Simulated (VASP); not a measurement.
# Ti3SiPd (P6/mmm) in VASP: single point with PBE

Aim: the single point of Ti3SiPd with PBE.

Program: VASP 6.6.1. These are calculated values, not measurements. Logs are shortened: lines on timing, memory, paths and dates and some standing lists are left out, and cuts for length are marked.

**1. The cell of the first run**

It takes space group P6/mmm (No. 191, hexagonal). Conventional cell: a = 5.378 Å, b = 5.378 Å, c = 4.405 Å, α = 90.00°, β = 90.00°, γ = 120.00°. Within 3.5 Å of Ti (site symmetry mmm) lie 2 Pd at 2.69 Å and 4 Ti at 2.69 Å and 4 Si at 3.48 Å. Si (site symmetry 6/mmm) has 2 Pd at 2.20 Å within 2.9 Å. Within 2.9 Å of Pd (site symmetry 6/mmm) lie 2 Si at 2.20 Å and 6 Ti at 2.69 Å.

The cell was generated, and may not be a known phase.

**2. Single point, PBE**

Input file INCAR:

```
PREC     = Accurate       # precision mode
ENCUT    = 500            # plane-wave cutoff, eV
EDIFF    = 1E-6           # SCF threshold, eV
ISMEAR   = 0              # smearing method
SIGMA    = 0.2            # smearing width, eV
LREAL    = False          # projectors in reciprocal space
LASPH    = True           # aspherical terms in the spheres
NELM     = 120            # most SCF steps
ALGO     = Normal         # electronic algorithm
ISIF     = 2              # what is computed and relaxed
LWAVE    = False          # write WAVECAR
LCHARG   = True           # write CHGCAR
GGA      = PE             # functional
LELF     = True           # ELF
LVHAR    = True         
NBANDS   = 33             # bands
GGA_COMPAT= False
```

Input file KPOINTS:

```
Automatic mesh
0
Gamma
  5 5 3
```

Input file POSCAR:

```
Ti3SiPd
1.0
    5.3783644267      0.0000000038      0.0000000000
   -2.6891822166      4.6578002225      0.0000000000
    0.0000000000      0.0000000000      4.4054854451
Ti Si Pd
3 1 1
Direct
    0.5000000000      0.0000000000      0.0000000000
    0.0000000000      0.5000000000      0.0000000000
    0.5000000000      0.5000000000      0.0000000000
    0.0000000000      0.0000000000      0.5000000000
    0.0000000000      0.0000000000      0.0000000000
```

Potentials or basis: VASP PAW PBE potentials, release 64 (Ti_sv, Si, Pd).

Command:

```console
> cat potpaw_PBE.64/Ti_sv/POTCAR potpaw_PBE.64/Si/POTCAR potpaw_PBE.64/Pd/POTCAR > POTCAR
> mpirun -np 1 vasp_std > vasp.out
```

OUTCAR:

```text
PREC = Accurate
   ENCUT = 500
   EDIFF = 1E-6
   ISMEAR = 0
   LREAL = False
   LASPH = True
   NELM = 120
   ISIF = 2
   GGA = PE

 ion  position               nearest neighbor table
   1  0.500  0.000  0.000-   5 2.69   5 2.69   3 2.69   3 2.69   2 2.69   2 2.69
   2  0.000  0.500  0.000-   3 2.69   3 2.69   5 2.69   5 2.69   1 2.69   1 2.69
   3  0.500  0.500  0.000-   2 2.69   2 2.69   1 2.69   1 2.69   5 2.69   5 2.69
   4  0.000  0.000  0.500-   5 2.20   5 2.20
   5  0.000  0.000  0.000-   4 2.20   4 2.20   1 2.69   1 2.69   2 2.69   2 2.69   3 2.69   3 2.69

  LATTYP: Found a hexagonal cell.
 ALAT       =     5.3783644267
 C/A-ratio  =     0.8191124839

  Lattice vectors:

 A1 = (   5.3783644267,   0.0000000038,   0.0000000000)
 A2 = (  -2.6891822166,   4.6578002225,   0.0000000000)
 A3 = (   0.0000000000,   0.0000000000,   4.4054854451)

Analysis of symmetry for initial positions (statically):
=====================================================================
 Subroutine PRICEL returns:
 Original cell was already a primitive cell.

 Routine SETGRP: Setting up the symmetry group for a
 hexagonal supercell.

 Subroutine GETGRP returns: Found 24 space group operations
 (whereof 24 operations were pure point group operations)
 out of a pool of 24 trial point group operations.

The static configuration has the point symmetry D_6h.

Analysis of symmetry for dynamics (positions and initial velocities):
=====================================================================
 Subroutine PRICEL returns:
 Original cell was already a primitive cell.

 Routine SETGRP: Setting up the symmetry group for a
 hexagonal supercell.

 Subroutine GETGRP returns: Found 24 space group operations
 (whereof 24 operations were pure point group operations)
 out of a pool of 24 trial point group operations.

The dynamic configuration has the point symmetry D_6h.

 Subroutine INISYM returns: Found 24 space group operations
 (whereof 24 operations are pure point group operations),
 and found     1 'primitive' translations

----------------------------------------------------------------------------------------

                                     Primitive cell

  volume of cell :     110.3633

  direct lattice vectors                    reciprocal lattice vectors
     5.378364427  0.000000004  0.000000000     0.185930130  0.107346811  0.000000000
[... 77 lines left out ...]
   EDIFF  = 0.1E-05   stopping-criterion for ELM
   LREAL  =      F    real-space projection
   EDIFFG = 0.1E-04   stopping-criterion for IOM
   NSW    =      0    number of steps for IOM
   IBRION =     -1    ionic relax: 0-MD 1-quasi-New 2-CG
   NFREE  =      0    steps in history (QN), initial steepest desc. (CG)
   ISIF   =      2    stress and relaxation
   ISYM   =      2    0-nonsym 1-usesym 2-fastsym
   POTIM  = 0.5000    time-step for ionic-motion
   TEBEG  =    0.0;   TEEND  =   0.0 temperature during run
   PSTRESS=    0.0 pullay stress
   NELECT =      50.0000    total number of electrons
   NUPDOWN=      -1.0000    fix difference up-down
   EMIN   =  10.00;   EMAX   =-10.00  energy-range for DOS
   EFERMI =   0.00;   METHOD = LEGACY
   ISMEAR =     0;   SIGMA  =   0.20  broadening in eV -4-tet -1-fermi 0-gaus
   EFERMI_NEDOS =   21; number of points for ismear=-14 and -15
   IALGO  =     38    algorithm
   IMIX   =      4    mixing-type and parameters
     AMIX     =   0.40;   BMIX     =  1.00
     AMIX_MAG =   1.60;   BMIX_MAG =  1.00
  volume/ion in A,a.u.               =      22.07       148.95
  Fermi-wavevector in a.u.,A,eV,Ry     =   1.257351  2.376049 21.509881  1.580932
  Thomas-Fermi vector in A             =   2.391014
   LORBIT       =      0    0 simple, 1 ext, 2 COOP (PROOUT), +10 PAW based schemes
   GGA     = PE    functional components
   LHFCALC =     F    Hartree Fock is set to
   AEXX    =    0.0000 exact exchange contribution
   IVDW    =     0    specifies the selected vdW correction
   LEPSILON=     F    determine dielectric tensor
   LRPA    =     F    only Hartree local field effects (RPA)
 non-spin polarized calculation
 Gauss-broadening in eV      SIGMA  =   0.20
  energy-cutoff  :      500.00
  volume of cell :      110.36
 maximum number of plane-waves:      2819
 NGX is ok and might be reduce to    40

 number of electron      50.0000005 magnetization

 Free energy of the ion-electron system (eV)
  ---------------------------------------------------
  ext. energy  EPLUGINS =         0.00000000
  ---------------------------------------------------
  free energy    TOTEN  =       -31.19679563 eV

  energy without entropy =      -31.08293237  energy(sigma->0) =      -31.13986400

 E-fermi :   5.9236     XC(G=0):  -9.9782

 val. band max:        5.8726341055   @ k =   0.4000   0.2000   0.3333
 cond. band min:       5.9389359792   @ k =   0.0000   0.0000   0.3333
 fundamental gap:      0.0663018737
 Fermi energy:         5.9236064232

 k-point     1 :       0.0000    0.0000    0.0000
  band No.  band energies     occupation
      1     -51.1846      2.00000
      2     -51.0408      2.00000
      3     -51.0408      2.00000
      4     -27.6823      2.00000
      5     -27.6347      2.00000
      6     -27.5687      2.00000
[... 349 lines left out ...]
     32       7.3979      0.00000
     33       7.5131      0.00000

------------------------ aborting loop because EDIFF is reached ----------------------------------------

  FORCE on cell =-STRESS in cart. coord.  units (eV):
  Direction    XX          YY          ZZ          XY          YZ          ZX
  --------------------------------------------------------------------------------------
  -------------------------------------------------------------------------------------
  Total       -0.2209095     -0.2209095     -0.0213921     -0.0000000      0.0000000      0.0000000
  in kB       -3.2070080     -3.2070080     -0.3105557     -0.0000000      0.0000000      0.0000000
  external PRESSURE =      -2.2415239 kB  Pullay stress =       0.0000000 kB

 VOLUME and BASIS-vectors are now :
 -----------------------------------------------------------------------------
  energy-cutoff  :      500.00
  volume of cell :      110.36
      direct lattice vectors                 reciprocal lattice vectors
     5.378364427  0.000000004  0.000000000     0.185930130  0.107346811  0.000000000
    -2.689182217  4.657800222  0.000000000    -0.000000000  0.214693622  0.000000000
     0.000000000  0.000000000  4.405485445     0.000000000  0.000000000  0.226989741

 POSITION                                       TOTAL-FORCE (eV/Angst)
 -----------------------------------------------------------------------------------
      2.68918      0.00000      0.00000        -0.000000      0.000000      0.000000
     -1.34459      2.32890      0.00000        -0.000000      0.000000      0.000000
      1.34459      2.32890      0.00000         0.000000      0.000000      0.000000
      0.00000      0.00000      2.20274        -0.000000      0.000000      0.000000
      0.00000      0.00000      0.00000        -0.000000      0.000000      0.000000
 -----------------------------------------------------------------------------------
    total drift:                               -0.000000      0.000000     -0.000000

  FREE ENERGIE OF THE ION-ELECTRON SYSTEM (eV)
  ---------------------------------------------------
  free  energy   TOTEN  =       -31.1967956265 eV

  energy  without entropy=      -31.0829323691  energy(sigma->0) =      -31.13986400
```

It took 66 s on 1 thread of Intel Xeon (Emerald Rapids), shared host; peak memory 0.22 GiB.

Results:

* Free energy: -31.1968 eV
* Pressure: -0.2 GPa
* Band gap on the k mesh: zero (bands 25 and 26 overlap by 0.34 eV)

Stress tensor (GPa, compression positive):
```
-0.32  0.00  0.00
 0.00 -0.32  0.00
 0.00  0.00 -0.03
```

Caveat: the k points lie up to 0.48 Å⁻¹ apart.

The gap in the log of VASP goes by the Fermi energy; the results here count the filled bands.